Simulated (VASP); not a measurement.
# Li2Se (Fm-3m) in VASP: a series of runs

Runs on Li2Se. Level: PBE. Tasks: single point.

All numbers are computed with VASP 6.6.1; they aren't measurements. Logs are shortened: lines on timing, memory, paths and dates and some standing lists are left out, and cuts for length are marked.

## (1) The cell of the first run

The structure is cubic, space group Fm-3m (No. 225). Conventional cell: a = 6.084 Å, b = 6.084 Å, c = 6.084 Å, α = 90.00°, β = 90.00°, γ = 90.00°. Within 3.5 Å of Se (site symmetry m-3m) lie 8 Li at 2.63 Å. Within 3.5 Å of Li (site symmetry -43m) lie 4 Se at 2.63 Å and 6 Li at 3.04 Å.

## (2) Single point, PBE (18.77 Å³/atom)

Contents of INCAR:

```
  PREC = Accurate
  ENCUT = 750
  EDIFF = 1E-6
  ISMEAR = -1
  SIGMA = 0.05
  LREAL = False
  LASPH = True
  NELM = 120
  ALGO = Normal
  ISIF = 2
  LWAVE = False
  LCHARG = False
  GGA = PE
  NBANDS = 13
  GGA_COMPAT = False
```

Contents of KPOINTS:

```
regular mesh
0
Gamma
  8 8 8
```

Contents of POSCAR:

```
Li2Se
1.0
    0.0000000000      3.0420111100      3.0420111100
    3.0420111100      0.0000000000      3.0420111100
    3.0420111100      3.0420111100      0.0000000000
Se Li
1 2
Direct
    0.0000000000      0.0000000000      0.0000000000
    0.7500000000      0.7500000000      0.7500000000
    0.2500000000      0.2500000000      0.2500000000
```

Potentials or basis: VASP PAW PBE potentials, release 64 (Se, Li_sv).

Command:

```
> cat potpaw_PBE.64/Se/POTCAR potpaw_PBE.64/Li_sv/POTCAR > POTCAR
> mpirun -np 1 vasp_std > vasp.out
```

OUTCAR:

```text
PREC = Accurate
   ENCUT = 750
   EDIFF = 1E-6
   ISMEAR = -1
   LREAL = False
   LASPH = True
   NELM = 120
   ISIF = 2
   GGA = PE

 ion  position               nearest neighbor table
   1  0.000  0.000  0.000-   2 2.63   2 2.63   2 2.63   3 2.63   3 2.63   3 2.63   3 2.63   2 2.63

   2  0.750  0.750  0.750-   1 2.63   1 2.63   1 2.63   1 2.63
   3  0.250  0.250  0.250-   1 2.63   1 2.63   1 2.63   1 2.63

  LATTYP: Found a face centered cubic cell.
 ALAT       =     6.0840222200

  Lattice vectors:

 A1 = (   0.0000000000,   3.0420111100,   3.0420111100)
 A2 = (   3.0420111100,   0.0000000000,   3.0420111100)
 A3 = (   3.0420111100,   3.0420111100,   0.0000000000)

Analysis of symmetry for initial positions (statically):
=====================================================================
 Subroutine PRICEL returns:
 Original cell was already a primitive cell.

 Routine SETGRP: Setting up the symmetry group for a
 face centered cubic supercell.

 Subroutine GETGRP returns: Found 48 space group operations
 (whereof 48 operations were pure point group operations)
 out of a pool of 48 trial point group operations.

The static configuration has the point symmetry O_h .

Analysis of symmetry for dynamics (positions and initial velocities):
=====================================================================
 Subroutine PRICEL returns:
 Original cell was already a primitive cell.

 Routine SETGRP: Setting up the symmetry group for a
 face centered cubic supercell.

 Subroutine GETGRP returns: Found 48 space group operations
 (whereof 48 operations were pure point group operations)
 out of a pool of 48 trial point group operations.

The dynamic configuration has the point symmetry O_h .

 Subroutine INISYM returns: Found 48 space group operations
 (whereof 48 operations are pure point group operations),
 and found     1 'primitive' translations

----------------------------------------------------------------------------------------

                                     Primitive cell

  volume of cell :      56.3005

  direct lattice vectors                    reciprocal lattice vectors
     0.000000000  3.042011110  3.042011110    -0.164364949  0.164364949  0.164364949
     3.042011110  0.000000000  3.042011110     0.164364949 -0.164364949  0.164364949
     3.042011110  3.042011110  0.000000000     0.164364949  0.164364949 -0.164364949

  length of vectors
     4.302053369  4.302053369  4.302053369     0.284688442  0.284688442  0.284688442

  position of ions in fractional coordinates (direct lattice)
     0.000000000  0.000000000  0.000000000
     0.750000000  0.750000000  0.750000000
     0.250000000  0.250000000  0.250000000

  ion indices of the primitive-cell ions
   primitive index   ion index
                 1           1
                 2           2
                 3           3

----------------------------------------------------------------------------------------

 KPOINTS: regular mesh

Automatic generation of k-mesh.
 Grid dimensions read from file:
 generate k-points for:    8    8    8

 Generating k-lattice:

  Cartesian coordinates                     Fractional coordinates (reciprocal lattice)
    -0.020545619  0.020545619  0.020545619     0.125000000  0.000000000  0.000000000
     0.020545619 -0.020545619  0.020545619     0.000000000  0.125000000  0.000000000
     0.020545619  0.020545619 -0.020545619     0.000000000  0.000000000  0.125000000

  Length of vectors
     0.035586055  0.035586055  0.035586055

  Shift w.r.t. Gamma in fractional coordinates (k-lattice)
     0.000000000  0.000000000  0.000000000

 Subroutine IBZKPT returns following result:
 ===========================================

 Found     29 irreducible k-points:

 Following reciprocal coordinates:
            Coordinates               Weight
  0.000000  0.000000  0.000000      1.000000
  0.125000  0.000000  0.000000      8.000000
  0.250000  0.000000  0.000000      8.000000
  0.375000  0.000000  0.000000      8.000000
  0.500000  0.000000  0.000000      4.000000
  0.125000  0.125000  0.000000      6.000000
[... 16 lines left out ...]
  0.500000  0.250000  0.125000     48.000000
 -0.375000  0.250000  0.125000     24.000000
 [... further k-points ...]
   k-points           NKPTS =     29   k-points in BZ     NKDIM =     29   number of bands    NBANDS=     13
   number of dos      NEDOS =    301   number of ions     NIONS =      3
   total plane-waves  NPLWV =  64000
   dimension x,y,z NGX =    40 NGY =   40 NGZ =   40
   dimension x,y,z NGXF=    80 NGYF=   80 NGZF=   80
   ions per type =               1   2
   NGX,Y,Z   is equivalent  to a cutoff of  15.46, 15.46, 15.46 a.u.
   NGXF,Y,Z  is equivalent  to a cutoff of  30.91, 30.91, 30.91 a.u.
 SYSTEM =  unknown system
   PREC   = accura    normal or accurate (medium, high low for compatibility)
   ISTART =      0    job   : 0-new  1-cont  2-samecut
   ICHARG =      2    charge: 1-file 2-atom 10-const
   ISPIN  =      1    spin polarized calculation?
   LNONCOLLINEAR =      F non collinear calculations
   LSORBIT =      F    spin-orbit coupling
   LASPH  =      T    aspherical Exc in radial PAW
   ENCUT  =  750.0 eV  55.12 Ry    7.42 a.u.   9.61  9.61  9.61*2*pi/ulx,y,z
   NELM   =    120;   NELMIN=  2; NELMDL= -5     # of ELM steps
   EDIFF  = 0.1E-05   stopping-criterion for ELM
   LREAL  =      F    real-space projection
   EDIFFG = 0.1E-04   stopping-criterion for IOM
   NSW    =      0    number of steps for IOM
   IBRION =     -1    ionic relax: 0-MD 1-quasi-New 2-CG
   NFREE  =      0    steps in history (QN), initial steepest desc. (CG)
   ISIF   =      2    stress and relaxation
   ISYM   =      2    0-nonsym 1-usesym 2-fastsym
   POTIM  = 0.5000    time-step for ionic-motion
   TEBEG  =    0.0;   TEEND  =   0.0 temperature during run
   PSTRESS=    0.0 pullay stress
   NELECT =      12.0000    total number of electrons
   NUPDOWN=      -1.0000    fix difference up-down
   EMIN   =  10.00;   EMAX   =-10.00  energy-range for DOS
   EFERMI =   0.00;   METHOD = LEGACY
   ISMEAR =    -1;   SIGMA  =   0.05  broadening in eV -4-tet -1-fermi 0-gaus
   EFERMI_NEDOS =   21; number of points for ismear=-14 and -15
   IALGO  =     38    algorithm
   IMIX   =      4    mixing-type and parameters
     AMIX     =   0.40;   BMIX     =  1.00
     AMIX_MAG =   1.60;   BMIX_MAG =  1.00
  volume/ion in A,a.u.               =      18.77       126.64
  Fermi-wavevector in a.u.,A,eV,Ry     =   0.977908  1.847977 13.011294  0.956303
  Thomas-Fermi vector in A             =   2.108642
   LORBIT       =      0    0 simple, 1 ext, 2 COOP (PROOUT), +10 PAW based schemes
   GGA     = PE    functional components
   LHFCALC =     F    Hartree Fock is set to
   AEXX    =    0.0000 exact exchange contribution
   IVDW    =     0    specifies the selected vdW correction
   LEPSILON=     F    determine dielectric tensor
   LRPA    =     F    only Hartree local field effects (RPA)
 non-spin polarized calculation
  energy-cutoff  :      750.00
  volume of cell :       56.30
 maximum number of plane-waves:      2685
 NGX is ok and might be reduce to    40
   NGX = 19   NGY = 19   NGZ = 19

 number of electron      12.0000003 magnetization

 Free energy of the ion-electron system (eV)
  ---------------------------------------------------
  ext. energy  EPLUGINS =         0.00000000
  ---------------------------------------------------
  free energy    TOTEN  =       -11.12283942 eV

  energy without entropy =      -11.12283942  energy(sigma->0) =      -11.12283942

 E-fermi :   1.7790     XC(G=0):  -8.1185

 val. band max:        0.7794413811   @ k =   0.0000   0.0000   0.0000
 cond. band min:       3.7826896439   @ k =   0.5000   0.5000   0.0000
 fundamental gap:      3.0032482628
 Fermi energy:         1.7790020517

 k-point     1 :       0.0000    0.0000    0.0000
  band No.  band energies     occupation
      1     -44.0024      2.00000
      2     -43.9822      2.00000
      3     -10.5093      2.00000
      4       0.7794      2.00000
      5       0.7794      2.00000
      6       0.7794      2.00000
      7       4.0006      0.00000
      8       6.3764      0.00000
      9       6.3764      0.00000
     10       6.3764      0.00000
     11      11.2389      0.00000
     12      11.2389      0.00000
     13      11.5418      0.00000

 k-point     2 :       0.1250    0.0000    0.0000
  band No.  band energies     occupation
      1     -44.0016      2.00000
      2     -43.9829      2.00000
      3     -10.4643      2.00000
      4       0.1554      2.00000
      5       0.6932      2.00000
      6       0.6932      2.00000
      7       4.4887      0.00000
      8       6.5956      0.00000
      9       6.5956      0.00000
     10       6.7048      0.00000
     11      10.0590      0.00000
     12      10.0590      0.00000
     13      11.6229      0.00000

 k-point     3 :       0.2500    0.0000    0.0000
  band No.  band energies     occupation
      1     -43.9992      2.00000
      2     -43.9849      2.00000
      3     -10.3504      2.00000
      4      -0.9004      2.00000
      5       0.5069      2.00000
      6       0.5069      2.00000
      7       5.1514      0.00000
      8       6.9001      0.00000
      9       6.9001      0.00000
     10       7.5281      0.00000
     11       9.7064      0.00000
     12       9.7064      0.00000
     13      11.9197      0.00000

 k-point     4 :       0.3750    0.0000    0.0000
  band No.  band energies     occupation
      1     -43.9958      2.00000
      2     -43.9881      2.00000
      3     -10.2279      2.00000
      4      -1.6999      2.00000
      5       0.3448      2.00000
      6       0.3448      2.00000
      7       5.5743      0.00000
      8       6.8169      0.00000
      9       6.8169      0.00000
     10       8.2756      0.00000
     11      10.6711      0.00000
     12      10.6711      0.00000
     13      12.4543      0.00000

 k-point     5 :       0.5000    0.0000    0.0000
  band No.  band energies     occupation
      1     -43.9919      2.00000
      2     -43.9919      2.00000
      3     -10.1742      2.00000
      4      -1.9921      2.00000
      5       0.2832      2.00000
      6       0.2832      2.00000
      7       5.7264      0.00000
      8       6.7145      0.00000
      9       6.7145      0.00000
     10       8.5547      0.00000
     11      12.0330      0.00000
     12      12.0330      0.00000
     13      13.1751      0.00000
[... 257 lines left out ...]
 k-point    22 :       0.3750    0.2500    0.1250
  band No.  band energies     occupation
      1     -43.9977      2.00000
      2     -43.9862      2.00000
      3     -10.2645      2.00000
      4      -1.0260      2.00000
      5      -0.1889      2.00000
      6       0.2647      2.00000
      7       5.4876      0.00000
      8       7.0358      0.00000
      9       7.0898      0.00000
     10       8.1355      0.00000
     11       8.9719      0.00000
     12      11.8929      0.00000
     13      13.3860      0.00000

 k-point    23 :       0.5000    0.2500    0.1250
  band No.  band energies     occupation
      1     -43.9950      2.00000
      2     -43.9888      2.00000
      3     -10.1645      2.00000
      4      -1.5046      2.00000
      5      -0.4314      2.00000
      6       0.0376      2.00000
      7       5.8871      0.00000
      8       6.6679      0.00000
      9       7.9131      0.00000
     10       8.3959      0.00000
     11       9.9002      0.00000
     12      11.7745      0.00000
     13      13.5259      0.00000

 k-point    24 :      -0.3750    0.2500    0.1250
  band No.  band energies     occupation
      1     -43.9919      2.00000
      2     -43.9919      2.00000
      3     -10.1212      2.00000
      4      -1.7089      2.00000
      5      -0.4654      2.00000
      6      -0.0959      2.00000
      7       6.1447      0.00000
      8       6.4076      0.00000
      9       8.2955      0.00000
     10       8.9713      0.00000
     11       9.9707      0.00000
     12      11.2722      0.00000
     13      13.1560      0.00000

 [... further k-points ...]

------------------------ aborting loop because EDIFF is reached ----------------------------------------

  FORCE on cell =-STRESS in cart. coord.  units (eV):
  Direction    XX          YY          ZZ          XY          YZ          ZX
  --------------------------------------------------------------------------------------
  -------------------------------------------------------------------------------------
  Total       -0.4457308     -0.4457308     -0.4457308      0.0000000     -0.0000000      0.0000000
  in kB      -12.6844278    -12.6844278    -12.6844278      0.0000000     -0.0000000      0.0000000
  external PRESSURE =     -12.6844278 kB  Pullay stress =       0.0000000 kB

 VOLUME and BASIS-vectors are now :
 -----------------------------------------------------------------------------
  energy-cutoff  :      750.00
  volume of cell :       56.30
      direct lattice vectors                 reciprocal lattice vectors
     0.000000000  3.042011110  3.042011110    -0.164364949  0.164364949  0.164364949
     3.042011110  0.000000000  3.042011110     0.164364949 -0.164364949  0.164364949
     3.042011110  3.042011110  0.000000000     0.164364949  0.164364949 -0.164364949

 POSITION                                       TOTAL-FORCE (eV/Angst)
 -----------------------------------------------------------------------------------
      0.00000      0.00000      0.00000         0.000000      0.000000      0.000000
      4.56302      4.56302      4.56302        -0.000000     -0.000000     -0.000000
      1.52101      1.52101      1.52101         0.000000      0.000000      0.000000
 -----------------------------------------------------------------------------------
    total drift:                                0.000000     -0.000000      0.000000

  FREE ENERGIE OF THE ION-ELECTRON SYSTEM (eV)
  ---------------------------------------------------
  free  energy   TOTEN  =       -11.1228394202 eV

  energy  without entropy=      -11.1228394202  energy(sigma->0) =      -11.12283942
```

Run time: 37 s. Hardware: 1 thread of Intel Xeon Platinum 8124M at 3.00GHz (Skylake/Cascade Lake), shared host; peak memory 0.25 GiB.

Results:

| Quantity | Value |
| --- | --- |
| Free energy | -11.1228 eV |
| Pressure | -1.3 GPa |
| Band gap on the k mesh | 3.00 eV (least direct gap 3.22 eV) |

A k mesh can miss the band edges.

## (3) Single point, PBE (19.13 Å³/atom)

This run uses another cell than the first one, of 19.13 Å³/atom.

Contents of INCAR:

```
SYSTEM = Li2Se
ALGO = Normal
EDIFF = 1E-6
ENCUT = 750
GGA = PE
GGA_COMPAT = .FALSE.
ISIF = 2
ISMEAR = -1
LASPH = .TRUE.
LCHARG = .FALSE.
LREAL = .FALSE.
LWAVE = .FALSE.
NBANDS = 13
NELM = 120
PREC = Accurate
SIGMA = 0.05
```

Contents of KPOINTS:

```
k-points
0
G
  8 8 8
  0 0 0
```

Contents of POSCAR:

```
Li2Se
1.0
    0.0000000000      3.0613874993      3.0613874993
    3.0613874993      0.0000000000      3.0613874993
    3.0613874993      3.0613874993      0.0000000000
Se Li
1 2
Direct
    0.0000000000      0.0000000000      0.0000000000
    0.7500000000      0.7500000000      0.7500000000
    0.2500000000      0.2500000000      0.2500000000
```

Potentials or basis: VASP PAW PBE potentials, release 64 (Se, Li_sv).

Command:

```
> cat potpaw_PBE.64/Se/POTCAR potpaw_PBE.64/Li_sv/POTCAR > POTCAR
> mpirun -np 1 vasp_std > vasp.out
```

Wall time 39 s (1 thread of Intel Xeon Platinum 8124M at 3.00GHz (Skylake/Cascade Lake), shared host); peak memory 0.25 GiB.

It converged, with:

* Free energy: -11.1129 eV
* Pressure: -1.8 GPa
* Band gap on the k mesh: 3.02 eV (least direct gap 3.15 eV)

Levels at points of the mesh, in eV from the valence-band top:
| k point | band 2 | band 3 | band 4 | band 5 | band 6 | band 7 | band 8 | band 9 | band 10 | band 11 |
| --- | --- | --- | --- | --- | --- | --- | --- | --- | --- | --- |
| (0.00, 0.00, 0.00) | -44.80 | -11.24 | 0.00 | 0.00 | 0.00 | 3.15 | 5.58 | 5.58 | 5.58 | 10.40 |
| (0.50, 0.00, 0.00) | -44.81 | -10.92 | -2.71 | -0.48 | -0.48 | 4.87 | 5.92 | 5.92 | 7.69 | 11.14 |
| (0.50, 0.50, 0.00) | -44.81 | -10.82 | -2.14 | -1.32 | -1.32 | 3.02 | 6.01 | 9.93 | 9.93 | 10.79 |

A k mesh can miss the band edges.
